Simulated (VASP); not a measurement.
# Os (P6_3/mmc) in VASP: further runs

The runs below take Os through single point, relaxation of cell and atoms, with revPBE.

Program: VASP 6.6.1. These are calculated values, not measurements. Logs are shortened: lines on timing, memory, paths and dates and some standing lists are left out, and cuts for length are marked.

### Step 1. The cell of the first run

It takes space group P6_3/mmc (No. 194, hexagonal). Conventional cell: a = 2.763 Å, b = 2.763 Å, c = 4.353 Å, α = 90.00°, β = 90.00°, γ = 120.00°. Within 3.6 Å of Os (site symmetry -6m2) lie 12 Os at 2.70 to 2.76 Å.

### Step 2. Single point, revPBE

INCAR

```
  ALGO = Normal
  EDIFF = 1E-7
  ENCUT = 520
  GGA = RE
  ISIF = 2
  ISMEAR = -1
  LASPH = True
  LCHARG = False
  LREAL = False
  LWAVE = False
  NBANDS = 15
  NELM = 80
  PREC = Accurate
  SIGMA = 0.1
```

KPOINTS

```
k-points
0
Gamma
  13 13 7
```

POSCAR

```
Os
1.0
    2.7626930918      0.0000000000      0.0000000000
   -1.3813465459      2.3925624004      0.0000000000
    0.0000000000      0.0000000000      4.3528455339
Os
2
Direct
    0.3333333333      0.6666666667      0.2500000000
    0.6666666667      0.3333333333      0.7500000000
```

Potentials or basis: VASP PAW PBE potentials, release 64 (Os).

Started as:

```
$ cat potpaw_PBE.64/Os/POTCAR > POTCAR
$ mpirun -np 1 vasp_std > vasp.out
```

OUTCAR:

```text
EDIFF = 1E-7
   ENCUT = 520
   GGA = RE
   ISIF = 2
   ISMEAR = -1
   LASPH = True
   LREAL = False
   NELM = 80
   PREC = Accurate

 ion  position               nearest neighbor table
   1  0.333  0.667  0.250-   2 2.70   2 2.70   2 2.70   2 2.70   2 2.70   2 2.70
   2  0.667  0.333  0.750-   1 2.70   1 2.70   1 2.70   1 2.70   1 2.70   1 2.70

  LATTYP: Found a hexagonal cell.
 ALAT       =     2.7626930918
 C/A-ratio  =     1.5755805619

  Lattice vectors:

 A1 = (   2.7626930918,   0.0000000000,   0.0000000000)
 A2 = (  -1.3813465459,   2.3925624004,   0.0000000000)
 A3 = (   0.0000000000,   0.0000000000,   4.3528455339)

Analysis of symmetry for initial positions (statically):
=====================================================================
 Subroutine PRICEL returns:
 Original cell was already a primitive cell.

 Routine SETGRP: Setting up the symmetry group for a
 hexagonal supercell.

 Subroutine GETGRP returns: Found 24 space group operations
 (whereof 12 operations were pure point group operations)
 out of a pool of 24 trial point group operations.

The static configuration has the point symmetry D_3d.
 The point group associated with its full space group is D_6h.

Analysis of symmetry for dynamics (positions and initial velocities):
=====================================================================
 Subroutine PRICEL returns:
 Original cell was already a primitive cell.

 Routine SETGRP: Setting up the symmetry group for a
 hexagonal supercell.

 Subroutine GETGRP returns: Found 24 space group operations
 (whereof 12 operations were pure point group operations)
 out of a pool of 24 trial point group operations.

The dynamic configuration has the point symmetry D_3d.
 The point group associated with its full space group is D_6h.

 Subroutine INISYM returns: Found 24 space group operations
 (whereof 12 operations are pure point group operations),
 and found     1 'primitive' translations

----------------------------------------------------------------------------------------

                                     Primitive cell

  volume of cell :      28.7719

  direct lattice vectors                    reciprocal lattice vectors
     2.762693092  0.000000000  0.000000000     0.361965650  0.208980965  0.000000000
    -1.381346546  2.392562400  0.000000000     0.000000000  0.417961931  0.000000000
     0.000000000  0.000000000  4.352845534     0.000000000  0.000000000  0.229734777

[... 86 lines left out ...]
   NSW    =      0    number of steps for IOM
   IBRION =     -1    ionic relax: 0-MD 1-quasi-New 2-CG
   NFREE  =      0    steps in history (QN), initial steepest desc. (CG)
   ISIF   =      2    stress and relaxation
   ISYM   =      2    0-nonsym 1-usesym 2-fastsym
   POTIM  = 0.5000    time-step for ionic-motion
   TEBEG  =    0.0;   TEEND  =   0.0 temperature during run
   PSTRESS=    0.0 pullay stress
   NELECT =      16.0000    total number of electrons
   NUPDOWN=      -1.0000    fix difference up-down
   EMIN   =  10.00;   EMAX   =-10.00  energy-range for DOS
   EFERMI =   0.00;   METHOD = LEGACY
   ISMEAR =    -1;   SIGMA  =   0.10  broadening in eV -4-tet -1-fermi 0-gaus
   EFERMI_NEDOS =   21; number of points for ismear=-14 and -15
   IALGO  =     38    algorithm
   IMIX   =      4    mixing-type and parameters
     AMIX     =   0.40;   BMIX     =  1.00
     AMIX_MAG =   1.60;   BMIX_MAG =  1.00
  volume/ion in A,a.u.               =      14.39        97.08
  Fermi-wavevector in a.u.,A,eV,Ry     =   1.346248  2.544040 24.658980  1.812384
  Thomas-Fermi vector in A             =   2.474095
   LORBIT       =      0    0 simple, 1 ext, 2 COOP (PROOUT), +10 PAW based schemes
   GGA     = RE    functional components
   LHFCALC =     F    Hartree Fock is set to
   AEXX    =    0.0000 exact exchange contribution
   IVDW    =     0    specifies the selected vdW correction
   LEPSILON=     F    determine dielectric tensor
   LRPA    =     F    only Hartree local field effects (RPA)
 non-spin polarized calculation
  energy-cutoff  :      520.00
  volume of cell :       28.77
 maximum number of plane-waves:       790
 NGX is ok and might be reduce to    24

 number of electron      15.9999999 magnetization

 Free energy of the ion-electron system (eV)
  ---------------------------------------------------
  ext. energy  EPLUGINS =         0.00000000
  ---------------------------------------------------
  free energy    TOTEN  =       -21.48363933 eV

  energy without entropy =      -21.44313124  energy(sigma->0) =      -21.46338529

 E-fermi :   9.1656     XC(G=0): -13.8747

 val. band max:        9.1569471246   @ k =   0.3077   0.3077   0.2857
 cond. band min:       9.2552072269   @ k =   0.3846   0.2308   0.2857
 fundamental gap:      0.0982601022
 Fermi energy:         9.1656126432

 k-point     1 :       0.0000    0.0000    0.0000
  band No.  band energies     occupation
      1      -1.5800      2.00000
      2       1.5805      2.00000
      3       6.1697      2.00000
      4       6.1697      2.00000
      5       6.4455      2.00000
      6       6.9795      2.00000
      7       6.9795      2.00000
      8       7.5754      2.00000
      9       7.5754      2.00000
     10       9.1531      1.06244
     11      10.7136      0.00000
     12      10.7136      0.00000
     13      17.8901      0.00000
     14      23.1041      0.00000
[... 401 lines left out ...]
      2       2.3646      2.00000
      3       5.2168      2.00000
      4       5.6924      2.00000
      5       6.3446      2.00000
      6       6.5725      2.00000
      7       7.2520      2.00000
      8       7.4218      2.00000
      9       7.7796      2.00000
     10       8.0805      1.99996
     11      11.0231      0.00000
     12      13.0787      0.00000
     13      19.0117      0.00000
     14      24.2476      0.00000
     15      26.2816      0.00000

 [... further k-points ...]
[... 5 lines left out ...]
  --------------------------------------------------------------------------------------
  -------------------------------------------------------------------------------------
  Total       -0.0599191     -0.0599191     -0.0814486      0.0000000      0.0000000      0.0000000
  in kB       -3.3366195     -3.3366195     -4.5354993      0.0000000      0.0000000      0.0000000
  external PRESSURE =      -3.7362461 kB  Pullay stress =       0.0000000 kB

 VOLUME and BASIS-vectors are now :
 -----------------------------------------------------------------------------
  energy-cutoff  :      520.00
  volume of cell :       28.77
      direct lattice vectors                 reciprocal lattice vectors
     2.762693092  0.000000000  0.000000000     0.361965650  0.208980965  0.000000000
    -1.381346546  2.392562400  0.000000000     0.000000000  0.417961931  0.000000000
     0.000000000  0.000000000  4.352845534     0.000000000  0.000000000  0.229734777

 POSITION                                       TOTAL-FORCE (eV/Angst)
 -----------------------------------------------------------------------------------
     -0.00000      1.59504      1.08821         0.000000      0.000000      0.000000
      1.38135      0.79752      3.26463        -0.000000     -0.000000      0.000000
 -----------------------------------------------------------------------------------
    total drift:                               -0.000000      0.000000     -0.000000

  FREE ENERGIE OF THE ION-ELECTRON SYSTEM (eV)
  ---------------------------------------------------
  free  energy   TOTEN  =       -21.4836393340 eV

  energy  without entropy=      -21.4431312382  energy(sigma->0) =      -21.46338529
```

OSZICAR:

```text
N       E                     dE             d eps       ncg     rms          rms(c)
DAV:   1     0.103353749993E+03    0.10335E+03   -0.74332E+03  2520   0.102E+03
DAV:   2    -0.180625067082E+02   -0.12142E+03   -0.10623E+03  2555   0.326E+02
DAV:   3    -0.228327842557E+02   -0.47703E+01   -0.46151E+01  3416   0.565E+01
DAV:   4    -0.228696898752E+02   -0.36906E-01   -0.36842E-01  2765   0.520E+00
DAV:   5    -0.228698893735E+02   -0.19950E-03   -0.19948E-03  3451   0.361E-01    0.213E+01
DAV:   6    -0.218012938693E+02    0.10686E+01   -0.91251E-01  3199   0.804E+00    0.959E+00
DAV:   7    -0.214910270997E+02    0.31027E+00   -0.63819E-01  3213   0.663E+00    0.460E-01
DAV:   8    -0.214868088105E+02    0.42183E-02   -0.65449E-03  2632   0.595E-01    0.366E-01
DAV:   9    -0.214836479097E+02    0.31609E-02   -0.20488E-03  2968   0.448E-01    0.460E-02
DAV:  10    -0.214836643829E+02   -0.16473E-04   -0.10755E-04  3234   0.924E-02    0.980E-03
DAV:  11    -0.214836408589E+02    0.23524E-04   -0.43231E-06  2835   0.208E-02    0.241E-03
DAV:  12    -0.214836397868E+02    0.10721E-05   -0.10289E-07  2663   0.329E-03    0.147E-03
DAV:  13    -0.214836394035E+02    0.38333E-06   -0.88482E-09  1722   0.797E-04    0.350E-04
DAV:  14    -0.214836393340E+02    0.69496E-07   -0.22817E-09  1526   0.560E-04
   1 F= -.21483639E+02 E0= -.21463385E+02  d E =-.405081E-01
```

It took 14 s on 1 thread of Intel Xeon 6975P-C (Granite Rapids), shared host; peak memory 0.16 GiB.

What came out:

- Free energy: -21.4836 eV
- Pressure: -0.4 GPa
- Band gap on the k mesh: zero (bands 8 and 9 overlap by 3.65 eV)

Levels at points of the mesh, in eV from the Fermi level:
| k point | band 6 | band 7 | band 8 | band 9 | band 10 | band 11 |
| --- | --- | --- | --- | --- | --- | --- |
| (0.00, 0.00, 0.00) | -2.19 | -2.19 | -1.59 | -1.59 | -0.01 | 1.55 |

Caveat: the PAW data sets were made with another functional, which shifts forces and pressure a little; spin-orbit coupling is left out, which moves the levels of the heavy elements.

### Step 3. Relaxation of cell and atoms, revPBE

This run uses another cell than the first one, of 13.99 Å³/atom.

INCAR

```
SYSTEM = Os
ALGO = Normal ; EDIFF = 1E-6
EDIFFG = -0.01 ; ENCUT = 600
GGA = RE ; IBRION = 2
ISIF = 3 ; ISMEAR = -1
LASPH = .TRUE. ; LCHARG = .FALSE.
LREAL = .FALSE. ; LWAVE = .FALSE.
NELM = 100 ; NSW = 80
PREC = Accurate ; SIGMA = 0.1
```

KPOINTS

```
k-points
0
G
  13 13 7
  0 0 0
```

POSCAR

```
Os
1.0
    2.7351988376      0.0000000000      0.0000000000
   -1.3675994188      2.3687516778      0.0000000000
    0.0000000000      0.0000000000      4.3190000000
Os
2
Direct
    0.3333333333      0.6666666667      0.2500000000
    0.6666666667      0.3333333333      0.7500000000
```

Potentials or basis: VASP PAW PBE potentials, release 64 (Os).

Started as:

```
$ cat potpaw_PBE.64/Os/POTCAR > POTCAR
$ mpirun -np 1 vasp_std > vasp.out
```

Wall time 51 s (1 thread of Intel Xeon 6975P-C (Granite Rapids), shared host); peak memory 0.18 GiB.

It converged, with:

```yaml
Free_energy: -21.4855 eV
Relaxed_volume: 14.38 Å³/atom
Relaxed_cell: a = 2.762 Å, b = 2.762 Å, c = 4.351 Å, α = 90.00°, β = 90.00°, γ = 120.00°
Space_group_after_relaxing_to_0.1_Å: P6_3/mmc (No. 194)
Energy_gained_by_relaxing: 13.4 meV/atom
Ionic_steps: 9
Pressure_after_relaxing: 0.0 GPa
Band_gap_on_the_k_mesh: zero (bands 8 and 9 overlap by 3.65 eV)
```

The path:
```tsv
step	energy change (eV)	largest force (eV/Å)	pressure (GPa)	volume (Å³)
1	0.0000	0.0000	11.43	27.98
2	0.3840	0.0000	-33.79	32.22
3	-0.0266	0.0000	-0.59	28.79
4	-0.0266	0.0000	-0.04	28.75
5	-0.0266	0.0000	0.18	28.74
6	-0.0266	0.0000	0.20	28.74
7	-0.0268	0.0000	0.19	28.74
8	-0.0267	0.0000	-0.55	28.79
9	-0.0268	0.0000	0.02	28.75
```

Final structure:
```xyz
2
Lattice="2.7622 0.0000 0.0000 -1.3811 2.3921 0.0000 0.0000 0.0000 4.3514" Properties=species:S:1:pos:R:3 pbc="T T T"
Os    0.0000    1.5948    1.0879
Os    1.3811    0.7974    3.2636
```

Levels at points of the mesh, in eV from the Fermi level:
```csv
k point,band 5,band 6,band 7,band 8,band 9,band 10,band 11,band 12
"(0.00, 0.00, 0.00)",-2.72,-2.19,-2.19,-1.59,-1.59,-0.01,1.55,1.55
```

Caveat: the PAW data sets were made with another functional, which shifts forces and pressure a little; spin-orbit coupling is left out, which moves the levels of the heavy elements. Zero-point motion and thermal expansion aren't in these numbers.

### Step 4. Single point, revPBE (12.66 Å³/atom)

This run uses another cell than the first one, of 12.66 Å³/atom.

INCAR

```
SYSTEM = Os
PREC     = Accurate       ! precision mode
ENCUT    = 520            ! plane-wave cutoff, eV
EDIFF    = 1E-6           ! SCF threshold, eV
ISMEAR   = -1             ! smearing method
SIGMA    = 0.1            ! smearing width, eV
LREAL    = .FALSE.        ! projectors in reciprocal space
LASPH    = .TRUE.         ! aspherical terms in the spheres
NELM     = 100            ! most SCF steps
ALGO     = Normal         ! electronic algorithm
ISIF     = 2              ! what is computed and relaxed
LWAVE    = .FALSE.        ! write WAVECAR
LCHARG   = .FALSE.        ! write CHGCAR
GGA      = RE             ! functional
NBANDS   = 15             ! bands
```

KPOINTS

```
regular mesh
0
G
  21 21 12
  0 0 0
```

POSCAR

```
Os
1.0
    2.6474445078      0.0000000000      0.0000000000
   -1.3237222539      2.2927541989      0.0000000000
    0.0000000000      0.0000000000      4.1712621052
Os
2
Direct
    0.3333333333      0.6666666667      0.2500000000
    0.6666666667      0.3333333333      0.7500000000
```

Started as:

```
$ cat potpaw_PBE.64/Os/POTCAR > POTCAR
$ mpirun -np 1 vasp_std > vasp.out
```

Wall time 39 s (1 thread of Intel Xeon 6975P-C (Granite Rapids), shared host); peak memory 0.22 GiB.

It converged, with:

```yaml
Free_energy: -20.8337 eV
Pressure: 68.5 GPa
Band_gap_on_the_k_mesh: zero (bands 8 and 9 overlap by 4.57 eV)
```

Stress tensor (GPa, compression positive):
```
66.55  0.00  0.00
 0.00 66.55  0.00
 0.00  0.00 72.42
```

Levels at points of the mesh, in eV from the Fermi level:
| k point | band 5 | band 6 | band 7 | band 8 | band 9 | band 10 | band 11 | band 12 |
| --- | --- | --- | --- | --- | --- | --- | --- | --- |
| (0.00, 0.00, 0.00) | -3.24 | -2.59 | -2.59 | -1.87 | -1.87 | 0.07 | 1.92 | 1.92 |
| (0.00, 0.00, 0.50) | -3.82 | -3.82 | -3.82 | -3.82 | 1.04 | 1.04 | 1.04 | 1.04 |

Caveat: the stress differs along the axes, from 67 to 72 GPa; the PAW data sets were made with another functional, which shifts forces and pressure a little; spin-orbit coupling is left out, which moves the levels of the heavy elements.

### Step 5. Overview

| task | cell | k mesh | cutoff (eV) | gap on the mesh (eV) | pressure (GPa) |
| --- | --- | --- | --- | --- | --- |
| single point | a = 2.763, b = 2.763, c = 4.353 Å, angles 90.0, 90.0, 120.0°, 2 atoms | 13 × 13 × 7 | 520 | none | -0.4 |
| relaxation of cell and atoms | relaxed from a = 2.735, b = 2.735, c = 4.319 Å, angles 90.0, 90.0, 120.0°, 2 atoms | 13 × 13 × 7 | 600 | none | 0.0 |
| single point | a = 2.647, b = 2.647, c = 4.171 Å, angles 90.0, 90.0, 120.0°, 2 atoms | 21 × 21 × 12 | 520 | none | 68.5 |

Alike in all rows: level revPBE; potentials or basis VASP PAW PBE potentials, release 64 (Os); no spin polarisation; smearing fermi-dirac 0.1 eV.

Caveats: the PAW data sets were made with another functional, which shifts forces and pressure a little; spin-orbit coupling is left out, which moves the levels of the heavy elements; the stress differs along the axes, from 67 to 72 GPa (at least some runs).

Absolute energies hang on the potentials; compare differences alone.

The gap in the log of VASP goes by the Fermi energy; the results here count the filled bands.